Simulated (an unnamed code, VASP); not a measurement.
**KF in VASP and in the unnamed code**

```
K F
1.0
     4.48500    0.00000    0.00000
    -2.24250    3.88413    0.00000
     0.00000    0.00000    5.27130
K F
2 2
Cartesian
  0.0000 2.5894 -0.3295
  2.2425 1.2947 2.3062
  0.0000 2.5894 2.3062
  2.2425 1.2947 4.9418
```

Alike in both runs: task single point; functional PBE; k mesh 6 × 6 × 6; occupations fermi-dirac, width 0.02 eV; no spin polarisation.

|  | VASP | unnamed code |
| --- | --- | --- |
| version | VASP 6.6.1 | unnamed code |
| potentials or method | VASP PAW PBE potentials, release 64 (K_sv, F) | plane waves, PAW |
| plane-wave cutoff (eV) | 520 | 420 |
| valence electrons in the cell | 32 | 32 |

VASP gave:

```
gap on the k mesh at the Fermi level (eV)                     : 5.37
pressure (GPa)                                                : 1.3
traceless stress, the component that is largest in VASP (GPa) : 0.31
```

**Question.** What did the unnamed code give for the same quantities?

**Answer.** gap on the k mesh at the Fermi level (eV): 5.38; pressure (GPa): 1.2; traceless stress, the component that is largest in VASP (GPa): 0.29.

Run times:

|  | VASP | unnamed code |
| --- | --- | --- |
| wall time | not given | 7 s |
| run on | 1 core | 2 threads |
| processor | Intel Xeon 8259CL | Arm Neoverse N1 |
| launch command | `mpirun -np 1 vasp_std > vasp.out` | `dft run input.yaml --threads 2 --pin off --max-ram 2211MiB --backend cpu --events-out ev --progress --plain --runs-dir out` |

Each run was timed once on a shared host, so it is rough. A run may also have computed things that aren't shown. The unnamed code was a development build.
